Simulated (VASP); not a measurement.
# LiLu (Fm-3m) in VASP: relaxation of cell and atoms with PBE

Aim: the relaxation of cell and atoms of LiLu with PBE.

Everything below comes from runs of VASP 6.6.1. Logs are shortened: lines on timing, memory, paths and dates and some standing lists are left out, and cuts for length are marked.

### 1 The cell of the first run

Symmetry: Fm-3m, No. 225, cubic system. Conventional cell: a = 4.829 Å, b = 4.829 Å, c = 4.829 Å, α = 90.00°, β = 90.00°, γ = 90.00°. Within 3.2 Å of Li (site symmetry m-3m) lie 6 Lu at 2.41 Å. Within 3.2 Å of Lu (site symmetry m-3m) lie 6 Li at 2.41 Å.

The cell was generated, and may not be a known phase.

### 2 Relaxation of cell and atoms, PBE

INCAR

```
ALGO     = Normal         # electronic algorithm
EDIFF    = 1E-7           # SCF threshold, eV
EDIFFG   = -0.04          # ionic threshold
ENCUT    = 750            # plane-wave cutoff, eV
GGA      = PE             # functional
GGA_COMPAT= F            
IBRION   = 2              # ionic algorithm
ISIF     = 3              # what is computed and relaxed
ISMEAR   = 0              # smearing method
LASPH    = T              # aspherical terms in the spheres
LCHARG   = F              # write CHGCAR
LREAL    = F              # projectors in reciprocal space
LWAVE    = F              # write WAVECAR
NELM     = 120            # most SCF steps
NELMIN   = 4            
NSW      = 90             # ionic steps
PREC     = Accurate       # precision mode
SIGMA    = 0.1            # smearing width, eV
```

KPOINTS

```
k-points
0
Gamma
  6 6 6
```

POSCAR

```
LiLu
1.0
    0.0000000000      2.4146762100      2.4146762100
    2.4146762100      0.0000000000      2.4146762100
    2.4146762100      2.4146762100      0.0000000000
Li Lu
1 1
Direct
    0.5000000000      0.5000000000      0.5000000000
    0.0000000000      0.0000000000      0.0000000000
```

Potentials or basis: VASP PAW PBE potentials, release 64 (Li_sv, Lu).

On the command line:

```console
$ cat potpaw_PBE.64/Li_sv/POTCAR potpaw_PBE.64/Lu/POTCAR > POTCAR
$ mpirun -np 1 vasp_std > vasp.out
```

OUTCAR:

```text
EDIFF = 1E-7
   EDIFFG = -0.04
   ENCUT = 750
   GGA = PE
   IBRION = 2
   ISIF = 3
   ISMEAR = 0
   LASPH = T
   LREAL = F
   NELM = 120
   NELMIN = 4
   NSW = 90
   PREC = Accurate

 ion  position               nearest neighbor table
   1  0.500  0.500  0.500-   2 2.41   2 2.41   2 2.41   2 2.41   2 2.41   2 2.41
   2  0.000  0.000  0.000-   1 2.41   1 2.41   1 2.41   1 2.41   1 2.41   1 2.41

  LATTYP: Found a face centered cubic cell.
 ALAT       =     4.8293524200

  Lattice vectors:

 A1 = (   0.0000000000,   2.4146762100,   2.4146762100)
 A2 = (   2.4146762100,   0.0000000000,   2.4146762100)
 A3 = (   2.4146762100,   2.4146762100,   0.0000000000)

Analysis of symmetry for initial positions (statically):
=====================================================================
 Subroutine PRICEL returns:
 Original cell was already a primitive cell.

 Routine SETGRP: Setting up the symmetry group for a
 face centered cubic supercell.

 Subroutine GETGRP returns: Found 48 space group operations
 (whereof 48 operations were pure point group operations)
 out of a pool of 48 trial point group operations.

The static configuration has the point symmetry O_h .

Analysis of symmetry for dynamics (positions and initial velocities):
=====================================================================
 Subroutine PRICEL returns:
 Original cell was already a primitive cell.

 Routine SETGRP: Setting up the symmetry group for a
 face centered cubic supercell.

 Subroutine GETGRP returns: Found 48 space group operations
 (whereof 48 operations were pure point group operations)
 out of a pool of 48 trial point group operations.

The dynamic configuration has the point symmetry O_h .

 Subroutine INISYM returns: Found 48 space group operations
 (whereof 48 operations are pure point group operations),
 and found     1 'primitive' translations

----------------------------------------------------------------------------------------

                                     Primitive cell

  volume of cell :      28.1583

  direct lattice vectors                    reciprocal lattice vectors
     0.000000000  2.414676210  2.414676210    -0.207067100  0.207067100  0.207067100
     2.414676210  0.000000000  2.414676210     0.207067100 -0.207067100  0.207067100
     2.414676210  2.414676210  0.000000000     0.207067100  0.207067100 -0.207067100

  length of vectors
[... 56 lines left out ...]
   number of dos      NEDOS =    301   number of ions     NIONS =      2
   total plane-waves  NPLWV =  32768
   dimension x,y,z NGX =    32 NGY =   32 NGZ =   32
   dimension x,y,z NGXF=    64 NGYF=   64 NGZF=   64
   ions per type =               1   1
   NGX,Y,Z   is equivalent  to a cutoff of  15.58, 15.58, 15.58 a.u.
   NGXF,Y,Z  is equivalent  to a cutoff of  31.16, 31.16, 31.16 a.u.
 SYSTEM =  unknown system
   PREC   = accura    normal or accurate (medium, high low for compatibility)
   ISTART =      0    job   : 0-new  1-cont  2-samecut
   ICHARG =      2    charge: 1-file 2-atom 10-const
   ISPIN  =      1    spin polarized calculation?
   LNONCOLLINEAR =      F non collinear calculations
   LSORBIT =      F    spin-orbit coupling
   LASPH  =      T    aspherical Exc in radial PAW
   ENCUT  =  750.0 eV  55.12 Ry    7.42 a.u.   7.63  7.63  7.63*2*pi/ulx,y,z
   NELM   =    120;   NELMIN=  4; NELMDL= -5     # of ELM steps
   EDIFF  = 0.1E-06   stopping-criterion for ELM
   LREAL  =      F    real-space projection
   EDIFFG = -.4E-01   stopping-criterion for IOM
   NSW    =     90    number of steps for IOM
   IBRION =      2    ionic relax: 0-MD 1-quasi-New 2-CG
   NFREE  =      1    steps in history (QN), initial steepest desc. (CG)
   ISIF   =      3    stress and relaxation
   ISYM   =      2    0-nonsym 1-usesym 2-fastsym
   POTIM  = 0.5000    time-step for ionic-motion
   TEBEG  =    0.0;   TEEND  =   0.0 temperature during run
   PSTRESS=    0.0 pullay stress
   NELECT =      28.0000    total number of electrons
   NUPDOWN=      -1.0000    fix difference up-down
   EMIN   =  10.00;   EMAX   =-10.00  energy-range for DOS
   EFERMI =   0.00;   METHOD = LEGACY
   ISMEAR =     0;   SIGMA  =   0.10  broadening in eV -4-tet -1-fermi 0-gaus
   EFERMI_NEDOS =   21; number of points for ismear=-14 and -15
   IALGO  =     38    algorithm
   IMIX   =      4    mixing-type and parameters
     AMIX     =   0.40;   BMIX     =  1.00
     AMIX_MAG =   1.60;   BMIX_MAG =  1.00
  volume/ion in A,a.u.               =      14.08        95.01
  Fermi-wavevector in a.u.,A,eV,Ry     =   1.634025  3.087859 36.328053  2.670037
  Thomas-Fermi vector in A             =   2.725732
   LORBIT       =      0    0 simple, 1 ext, 2 COOP (PROOUT), +10 PAW based schemes
   GGA     = PE    functional components
   LHFCALC =     F    Hartree Fock is set to
   AEXX    =    0.0000 exact exchange contribution
   IVDW    =     0    specifies the selected vdW correction
   LEPSILON=     F    determine dielectric tensor
   LRPA    =     F    only Hartree local field effects (RPA)
 conjugate gradient relaxation of ions
 non-spin polarized calculation
 Gauss-broadening in eV      SIGMA  =   0.10
  energy-cutoff  :      750.00
  volume of cell :       28.16
 maximum number of plane-waves:      1363
 NGX is ok and might be reduce to    32

--------------------------------------- Ionic step        1  -------------------------------------------

 number of electron      27.9999998 magnetization

 Free energy of the ion-electron system (eV)
  ---------------------------------------------------
  ext. energy  EPLUGINS =         0.00000000
  ---------------------------------------------------
  free energy    TOTEN  =        -3.13557907 eV

  energy without entropy =       -3.11892568  energy(sigma->0) =       -3.12725237

 E-fermi :   4.2144     XC(G=0): -11.7889

 val. band max:        4.1874756857   @ k =   0.5000   0.1667   0.0000
 cond. band min:       4.2221112504   @ k =   0.3333   0.3333   0.0000
 fundamental gap:      0.0346355646
 Fermi energy:         4.2143825618

 k-point     1 :       0.0000    0.0000    0.0000
  band No.  band energies     occupation
      1     -51.4297      2.00000
      2     -42.9943      2.00000
      3     -21.9267      2.00000
      4     -21.9267      2.00000
      5     -21.9267      2.00000
      6      -1.8892      2.00000
[... 432 lines left out ...]
--------------------------------------- Ionic step        4  -------------------------------------------

 number of electron      28.0000002 magnetization

 Free energy of the ion-electron system (eV)
  ---------------------------------------------------
  ext. energy  EPLUGINS =         0.00000000
  ---------------------------------------------------
  free energy    TOTEN  =        -5.34367575 eV

  energy without entropy =       -5.33256320  energy(sigma->0) =       -5.33811947

 E-fermi :   1.4569     XC(G=0):  -9.1664

 val. band max:        1.4323661815   @ k =   0.3333   0.0000   0.0000
 cond. band min:       1.4661929226   @ k =  -0.3333   0.3333   0.1667
 fundamental gap:      0.0338267411
 Fermi energy:         1.4568860506

 k-point     1 :       0.0000    0.0000    0.0000
  band No.  band energies     occupation
      1     -55.5575      2.00000
      2     -44.6669      2.00000
      3     -26.1408      2.00000
      4     -26.1408      2.00000
      5     -26.1408      2.00000
      6      -4.1878      2.00000
[... 354 lines left out ...]
  FREE ENERGIE OF THE ION-ELECTRON SYSTEM (eV)
  ---------------------------------------------------
  free  energy   TOTEN  =        -5.3436757472 eV

  energy  without entropy=       -5.3325631957  energy(sigma->0) =       -5.33811947

 reached required accuracy - stopping structural energy minimisation
```

OSZICAR:

```text
N       E                     dE             d eps       ncg     rms          rms(c)
DAV:   1     0.121437373260E+03    0.12144E+03   -0.14843E+04   704   0.646E+03
DAV:   2     0.897495809496E+01   -0.11246E+03   -0.11045E+03   584   0.464E+02
DAV:   3    -0.267935381807E+01   -0.11654E+02   -0.11334E+02  1010   0.100E+02
DAV:   4    -0.335389875861E+01   -0.67454E+00   -0.66865E+00   730   0.168E+01
[... 63 lines left out ...]
DAV:   8    -0.534367465990E+01   -0.76025E-05   -0.47763E-05   972   0.666E-02    0.130E-02
DAV:   9    -0.534367622950E+01   -0.15696E-05   -0.38748E-06   754   0.185E-02    0.224E-03
DAV:  10    -0.534367602339E+01    0.20611E-06   -0.26044E-07   648   0.401E-03    0.255E-03
DAV:  11    -0.534367578706E+01    0.23632E-06   -0.48814E-08   330   0.292E-03    0.780E-04
DAV:  12    -0.534367574717E+01    0.39889E-07   -0.15465E-08   322   0.126E-03
   4 F= -.53436757E+01 E0= -.53381195E+01  d E =-.220810E+01
```

It took 2.4 min on 1 thread of Intel Xeon (Emerald Rapids), shared host; peak memory 0.19 GiB.

What came out:

| Quantity | Value |
| --- | --- |
| Free energy | -5.3437 eV |
| Relaxed volume | 25.48 Å³/atom |
| Relaxed cell | a = 4.161 Å, b = 4.161 Å, c = 4.161 Å, α = 60.00°, β = 60.00°, γ = 60.00° |
| Space group after relaxing (to 0.1 Å) | Fm-3m (No. 225) |
| Energy gained by relaxing | 1104.0 meV/atom |
| Ionic steps | 4 |
| Pressure after relaxing | -0.1 GPa |
| Band gap on the k mesh | zero (bands 14 and 15 overlap by 1.95 eV) |

The path:
| step | energy change (eV) | largest force (eV/Å) | pressure (GPa) | volume (Å³) |
| --- | --- | --- | --- | --- |
| 1 | 0.0000 | 0.0000 | 43.28 | 28.16 |
| 2 | -2.1684 | 0.0000 | 3.25 | 46.67 |
| 3 | -2.2065 | 0.0000 | -0.53 | 51.76 |
| 4 | -2.2081 | 0.0000 | -0.06 | 50.95 |

Final structure:
```yaml
crystal:
  lattice:
    - [0.00000, 2.94248, 2.94248]
    - [2.94248, 0.00000, 2.94248]
    - [2.94248, 2.94248, 0.00000]
  atoms:
    - { symbol: Li, position: [0.50000, 0.50000, 0.50000] }
    - { symbol: Lu, position: [0.00000, 0.00000, 0.00000] }
```

Caveat: the k points lie up to 0.31 Å⁻¹ apart in the final cell, too coarse for converged energies and pressures of a metal; the volume moved by over 15 % at a fixed basis, so the end points are rough; spin-orbit coupling is left out, which moves the levels of the heavy elements.

The gap in the log of VASP goes by the Fermi energy; the results here count the filled bands.